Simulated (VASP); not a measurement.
# InSb in VASP: notebook

InSb is run at these levels: PBE+D3(BJ); tasks: single point.

Program: VASP 6.6.1. These are calculated values, not measurements. Logs are shortened: lines on timing, memory, paths and dates and some standing lists are left out, and cuts for length are marked.

## Step 1: The cell of the first run

The cell holds a slab with vacuum, 4 atoms: a = 4.645 Å, b = 4.645 Å, c = 19.049 Å, α = 90.00°, β = 90.00°, γ = 120.00°.

## Step 2: Single point, PBE+D3(BJ) (layers slid over each other)

INCAR reads:

```
SYSTEM = InSb
PREC     = Accurate       ! precision mode
ENCUT    = 400            ! plane-wave cutoff, eV
EDIFF    = 1E-6           ! SCF threshold, eV
ISMEAR   = 0              ! smearing method
SIGMA    = 0.05           ! smearing width, eV
LREAL    = .False.        ! projectors in reciprocal space
LASPH    = .True.         ! aspherical terms in the spheres
NELM     = 120            ! most SCF steps
ALGO     = Normal         ! electronic algorithm
ISIF     = 2              ! what is computed and relaxed
LWAVE    = .False.        ! write WAVECAR
LCHARG   = .True.         ! write CHGCAR
LDIPOL   = .True.       
IDIPOL   = 3            
DIPOL    = 0.5 0.5 0.382
GGA      = PE             ! functional
IVDW     = 12             ! dispersion correction
LELF     = .True.         ! ELF
LVHAR    = .True.       
LVACPOTAV= .True.       
NBANDS   = 26             ! bands
GGA_COMPAT= .False.      
NELMDL   = -8
```

KPOINTS reads:

```
regular mesh
0
Gamma
  6 6 1
  0 0 0
```

POSCAR reads:

```
InSb
1.0
    4.6453219063      0.0000000000      0.0000000000
   -2.3226609532      4.0229667796      0.0000000000
    0.0000000000      0.0000000000     19.0491162848
In Sb
2 2
Direct
    0.3333333333      0.6666666667      0.2768925374
    1.3333333333      0.6666666667      0.5275371379
    0.6666666667      0.3333333333      0.2362314310
    1.0000000000      1.0000000000      0.4868760316
```

Potentials or basis: VASP PAW PBE potentials, release 64 (In_d, Sb).

The run is started by

```console
$ cat potpaw_PBE.64/In_d/POTCAR potpaw_PBE.64/Sb/POTCAR > POTCAR
$ mpirun -np 1 vasp_std > vasp.out
```

OUTCAR:

```text
SYSTEM = InSb
   PREC = Accurate
   ENCUT = 400
   EDIFF = 1E-6
   ISMEAR = 0
   LREAL = .False.
   LASPH = .True.
   NELM = 120
   ISIF = 2
   GGA = PE
   IVDW = 12
   NELMDL = -8
 IVDW          = 12

 ion  position               nearest neighbor table
   1  0.333  0.667  0.277-   3 2.79   3 2.79   3 2.79
   2  0.333  0.667  0.528-   4 2.79   4 2.79   4 2.79
   3  0.667  0.333  0.236-   1 2.79   1 2.79   1 2.79
   4  0.000  0.000  0.487-   2 2.79   2 2.79   2 2.79

  LATTYP: Found a hexagonal cell.
 ALAT       =     4.6453219063
 C/A-ratio  =     4.1007096320

  Lattice vectors:

 A1 = (   4.6453219063,   0.0000000000,   0.0000000000)
 A2 = (  -2.3226609532,   4.0229667796,   0.0000000000)
 A3 = (   0.0000000000,   0.0000000000,  19.0491162848)

Analysis of symmetry for initial positions (statically):
=====================================================================
 Subroutine PRICEL returns:
 Original cell was already a primitive cell.

 Routine SETGRP: Setting up the symmetry group for a
 hexagonal supercell.

 Subroutine GETGRP returns: Found  6 space group operations
 (whereof  6 operations were pure point group operations)
 out of a pool of 24 trial point group operations.

The static configuration has the point symmetry C_3v.

Analysis of symmetry for dynamics (positions and initial velocities):
=====================================================================
 Subroutine PRICEL returns:
 Original cell was already a primitive cell.

 Routine SETGRP: Setting up the symmetry group for a
 hexagonal supercell.

 Subroutine GETGRP returns: Found  6 space group operations
 (whereof  6 operations were pure point group operations)
 out of a pool of 24 trial point group operations.

The dynamic configuration has the point symmetry C_3v.

 Subroutine INISYM returns: Found  6 space group operations
 (whereof  6 operations are pure point group operations),
 and found     1 'primitive' translations

----------------------------------------------------------------------------------------

                                     Primitive cell

  volume of cell :     355.9894

  direct lattice vectors                    reciprocal lattice vectors
     4.645321906  0.000000000  0.000000000     0.215270334  0.124286385  0.000000000
    -2.322660953  4.022966780  0.000000000     0.000000000  0.248572771  0.000000000
     0.000000000  0.000000000 19.049116285     0.000000000  0.000000000  0.052495874

  length of vectors
     4.645321906  4.645321906 19.049116285     0.248572771  0.248572771  0.052495874

  position of ions in fractional coordinates (direct lattice)
     0.333333333  0.666666667  0.276892537
     0.333333333  0.666666667  0.527537138
     0.666666667  0.333333333  0.236231431
     0.000000000  0.000000000  0.486876032

  ion indices of the primitive-cell ions
   primitive index   ion index
                 1           1
                 2           2
                 3           3
                 4           4

----------------------------------------------------------------------------------------

 KPOINTS: regular mesh

Automatic generation of k-mesh.
 Grid dimensions read from file:
 generate k-points for:    6    6    1

 Generating k-lattice:

  Cartesian coordinates                     Fractional coordinates (reciprocal lattice)
     0.035878389  0.020714398  0.000000000     0.166666667  0.000000000  0.000000000
     0.000000000  0.041428795  0.000000000     0.000000000  0.166666667  0.000000000
     0.000000000  0.000000000  0.052495874     0.000000000  0.000000000  1.000000000

  Length of vectors
     0.041428795  0.041428795  0.052495874

  Shift w.r.t. Gamma in fractional coordinates (k-lattice)
     0.000000000  0.000000000  0.000000000

 Subroutine IBZKPT returns following result:
 ===========================================

 Found      7 irreducible k-points:

 Following reciprocal coordinates:
            Coordinates               Weight
  0.000000  0.000000  0.000000      1.000000
  0.166667  0.000000  0.000000      6.000000
  0.333333 -0.000000  0.000000      6.000000
  0.500000  0.000000  0.000000      3.000000
  0.166667  0.166667  0.000000      6.000000
  0.333333  0.166667  0.000000     12.000000
  0.333333  0.333333  0.000000      2.000000
   k-points           NKPTS =      7   k-points in BZ     NKDIM =      7   number of bands    NBANDS=     26
   number of dos      NEDOS =    301   number of ions     NIONS =      4
   total plane-waves  NPLWV = 113400
   dimension x,y,z NGX =    30 NGY =   30 NGZ =  126
   dimension x,y,z NGXF=    60 NGYF=   60 NGZF=  252
   ions per type =               2   2
   NGX,Y,Z   is equivalent  to a cutoff of  10.74, 10.74, 11.00 a.u.
   NGXF,Y,Z  is equivalent  to a cutoff of  21.47, 21.47, 21.99 a.u.
 SYSTEM =  InSb
   PREC   = accura    normal or accurate (medium, high low for compatibility)
   ISTART =      0    job   : 0-new  1-cont  2-samecut
   ICHARG =      2    charge: 1-file 2-atom 10-const
   ISPIN  =      1    spin polarized calculation?
   LNONCOLLINEAR =      F non collinear calculations
   LSORBIT =      F    spin-orbit coupling
   LASPH  =      T    aspherical Exc in radial PAW
   ENCUT  =  400.0 eV  29.40 Ry    5.42 a.u.   7.58  7.58 31.06*2*pi/ulx,y,z
   NELM   =    120;   NELMIN=  2; NELMDL= -8     # of ELM steps
   EDIFF  = 0.1E-05   stopping-criterion for ELM
   LREAL  =      F    real-space projection
   EDIFFG = 0.1E-04   stopping-criterion for IOM
   NSW    =      0    number of steps for IOM
   IBRION =     -1    ionic relax: 0-MD 1-quasi-New 2-CG
   NFREE  =      0    steps in history (QN), initial steepest desc. (CG)
   ISIF   =      2    stress and relaxation
   ISYM   =      2    0-nonsym 1-usesym 2-fastsym
   POTIM  = 0.5000    time-step for ionic-motion
   TEBEG  =    0.0;   TEEND  =   0.0 temperature during run
   PSTRESS=    0.0 pullay stress
   NELECT =      36.0000    total number of electrons
   NUPDOWN=      -1.0000    fix difference up-down
   EMIN   =  10.00;   EMAX   =-10.00  energy-range for DOS
   EFERMI =   0.00;   METHOD = LEGACY
   ISMEAR =     0;   SIGMA  =   0.05  broadening in eV -4-tet -1-fermi 0-gaus
   EFERMI_NEDOS =   21; number of points for ismear=-14 and -15
   IALGO  =     38    algorithm
   IMIX   =      4    mixing-type and parameters
     AMIX     =   0.40;   BMIX     =  1.00
     AMIX_MAG =   1.60;   BMIX_MAG =  1.00
  volume/ion in A,a.u.               =      89.00       600.58
  Fermi-wavevector in a.u.,A,eV,Ry     =   0.762717  1.441326  7.915011  0.581737
  Thomas-Fermi vector in A             =   1.862240
   LORBIT       =      0    0 simple, 1 ext, 2 COOP (PROOUT), +10 PAW based schemes
   GGA     = PE    functional components
   LHFCALC =     F    Hartree Fock is set to
   AEXX    =    0.0000 exact exchange contribution
   IVDW    =    12    specifies the selected vdW correction
   LEPSILON=     F    determine dielectric tensor
   LRPA    =     F    only Hartree local field effects (RPA)
 non-spin polarized calculation
 Gauss-broadening in eV      SIGMA  =   0.05
  energy-cutoff  :      400.00
  volume of cell :      355.99
 maximum number of plane-waves:      6493
   NGX = 15   NGY = 15   NGZ = 63

 number of electron      36.0000026 magnetization

 dipolmoment           0.000000      0.000000     -0.128496 electrons x Angstroem

 Free energy of the ion-electron system (eV)
  ---------------------------------------------------
  ext. energy  EPLUGINS =         0.00000000
  ---------------------------------------------------
  free energy    TOTEN  =       -12.41138029 eV

  energy without entropy =      -12.41130575  energy(sigma->0) =      -12.41134302

 E-fermi :  -0.8118     XC(G=0):  -4.1925

 val. band max:       -0.9079594424   @ k =   0.0000   0.0000   0.0000
 cond. band min:      -0.7239513546   @ k =   0.0000   0.0000   0.0000
 fundamental gap:      0.1840080878
 Fermi energy:        -0.8117535549

 k-point     1 :       0.0000    0.0000    0.0000
  band No.  band energies     occupation
      1     -15.6977      2.00000
      2     -15.6336      2.00000
      3     -15.6336      2.00000
      4     -15.5588      2.00000
      5     -15.5588      2.00000
      6     -15.1330      2.00000
[... 18 lines left out ...]
     25       3.2019      0.00000
     26       3.2019      0.00000

 k-point     2 :       0.1667    0.0000    0.0000
  band No.  band energies     occupation
      1     -15.6930      2.00000
      2     -15.6396      2.00000
      3     -15.6327      2.00000
      4     -15.5615      2.00000
      5     -15.5530      2.00000
      6     -15.1283      2.00000
[... 18 lines left out ...]
     25       3.3707      0.00000
     26       3.4790      0.00000

 k-point     3 :       0.3333   -0.0000    0.0000
  band No.  band energies     occupation
      1     -15.6858      2.00000
      2     -15.6495      2.00000
      3     -15.6316      2.00000
      4     -15.5668      2.00000
      5     -15.5406      2.00000
      6     -15.1210      2.00000
[... 18 lines left out ...]
     25       4.5181      0.00000
     26       4.5271      0.00000

 k-point     4 :       0.5000    0.0000    0.0000
  band No.  band energies     occupation
      1     -15.6843      2.00000
      2     -15.6524      2.00000
      3     -15.6314      2.00000
      4     -15.5694      2.00000
      5     -15.5340      2.00000
      6     -15.1194      2.00000
[... 18 lines left out ...]
     25       4.7340      0.00000
     26       5.0764      0.00000

 k-point     5 :       0.1667    0.1667    0.0000
  band No.  band energies     occupation
      1     -15.6863      2.00000
      2     -15.6474      2.00000
      3     -15.6324      2.00000
      4     -15.5648      2.00000
      5     -15.5447      2.00000
      6     -15.1216      2.00000
[... 18 lines left out ...]
     25       3.6649      0.00000
     26       4.1183      0.00000

 k-point     6 :       0.3333    0.1667    0.0000
  band No.  band energies     occupation
      1     -15.6806      2.00000
      2     -15.6537      2.00000
      3     -15.6329      2.00000
      4     -15.5677      2.00000
      5     -15.5366      2.00000
      6     -15.1157      2.00000
[... 18 lines left out ...]
     25       4.2584      0.00000
     26       4.8610      0.00000

 k-point     7 :       0.3333    0.3333    0.0000
  band No.  band energies     occupation
      1     -15.6752      2.00000
      2     -15.6571      2.00000
      3     -15.6343      2.00000
      4     -15.5672      2.00000
      5     -15.5364      2.00000
      6     -15.1102      2.00000
[... 18 lines left out ...]
     25       4.4965      0.00000
     26       4.7651      0.00000

------------------------ aborting loop because EDIFF is reached ----------------------------------------

 Edisp (eV)   -0.75656

 E8    (eV) :    -0.3735

  FORCE on cell =-STRESS in cart. coord.  units (eV):
  Direction    XX          YY          ZZ          XY          YZ          ZX
  --------------------------------------------------------------------------------------
  -------------------------------------------------------------------------------------
  Total      -0.16386    -0.16386    -0.76195     0.00000     0.00000     0.00000
  in kB      -0.73748    -0.73748    -3.42924     0.00000     0.00000     0.00000
  external pressure =       -1.63 kB  Pullay stress =        0.00 kB

 VOLUME and BASIS-vectors are now :
 -----------------------------------------------------------------------------
  energy-cutoff  :      400.00
  volume of cell :      355.99
      direct lattice vectors                 reciprocal lattice vectors
     4.645321906  0.000000000  0.000000000     0.215270334  0.124286385  0.000000000
    -2.322660953  4.022966780  0.000000000     0.000000000  0.248572771  0.000000000
     0.000000000  0.000000000 19.049116285     0.000000000  0.000000000  0.052495874

 POSITION                                       TOTAL-FORCE (eV/Angst)
 -----------------------------------------------------------------------------------
     -0.00000      2.68198      5.27456        -0.000000      0.000000      0.147340
     -0.00000      2.68198     10.04912         0.000000      0.000000     -0.002654
      2.32266      1.34099      4.50000        -0.000000      0.000000      0.025483
      0.00000      0.00000      9.27456         0.000000     -0.000000     -0.170169
 -----------------------------------------------------------------------------------
    total drift:                                0.000000      0.000000      0.001616

  FREE ENERGIE OF THE ION-ELECTRON SYSTEM (eV)
  ---------------------------------------------------
  free  energy   TOTEN  =       -13.1679431903 eV

  energy  without entropy=      -13.1678686476  energy(sigma->0) =      -13.16790592

 vacuum level on the upper side and lower side of the slab         2.955         4.199
```

Run time: 2 min. Hardware: 1 thread of Intel Xeon 8481C, shared host; peak memory 0.34 GiB.

Results:

```yaml
Free_energy: -13.1679 eV
Largest_force: 0.170 eV/Å
Band_gap_on_the_k_mesh: 0.18 eV
Dispersion_energy_per_atom: -0.189 eV
```

Forces on the atoms (eV/Å):
```
In   0.000  0.000  0.147
In   0.000  0.000 -0.003
Sb   0.000  0.000  0.025
Sb   0.000  0.000 -0.170
```

Caveat: the cell differs from its parent crystal (layers slid over each other); semilocal functionals underestimate gaps, and a narrow one can read as zero; spin-orbit coupling is left out, which moves the levels of the heavy elements.

## Step 3: Single point, PBE+D3(BJ)

INCAR reads:

```
ALGO = Normal
DIPOL = 0.5 0.5 0.382
EDIFF = 1E-6
ENCUT = 400
GGA = PE
GGA_COMPAT = False
IDIPOL = 3
ISIF = 2
ISMEAR = 0
IVDW = 12
LASPH = True
LCHARG = False
LDIPOL = True
LREAL = False
LWAVE = False
NBANDS = 26
NELM = 120
NELMDL = -8
PREC = Accurate
SIGMA = 0.05
```

KPOINTS reads:

```
k-points
0
Gamma
  6 6 1
```

POSCAR reads:

```
InSb
1.0
    4.6453219063      0.0000000000      0.0000000000
   -2.3226609532      4.0229667796      0.0000000000
    0.0000000000      0.0000000000     19.0491162848
In Sb
2 2
Direct
    0.3333333333      0.6666666667      0.2768925374
    0.6666666667      0.3333333333      0.5275371379
    0.6666666667      0.3333333333      0.2362314310
    0.3333333333      0.6666666667      0.4868760316
```

Potentials or basis: VASP PAW PBE potentials, release 64 (In_d, Sb).

The run is started by

```console
$ cat potpaw_PBE.64/In_d/POTCAR potpaw_PBE.64/Sb/POTCAR > POTCAR
$ mpirun -np 1 vasp_std > vasp.out
```

Run time: 2 min. Hardware: 1 thread of Intel Xeon 8481C, shared host; peak memory 0.34 GiB.

It converged, with:

```yaml
Free_energy: -13.2036 eV
Largest_force: 0.276 eV/Å
Band_gap_on_the_k_mesh: 0.03 eV
Dispersion_energy_per_atom: -0.188 eV
```

Forces in eV/Å, atoms in the order of the input:
```
In   0.000  0.000  0.276
In   0.000  0.000 -0.102
Sb   0.000  0.000 -0.053
Sb   0.000  0.000 -0.121
```

Levels at points of the mesh, in eV from the valence-band top:
```
           k point  band 16  band 17  band 18  band 19  band 20  band 21
(0.00, 0.00, 0.00)    -0.79     0.00     0.00     0.03     0.74     1.95
(0.50, 0.00, 0.00)    -1.51    -1.16    -0.42     0.34     1.49     1.56
```

Caveat: semilocal functionals underestimate gaps, and a narrow one can read as zero; spin-orbit coupling is left out, which moves the levels of the heavy elements.
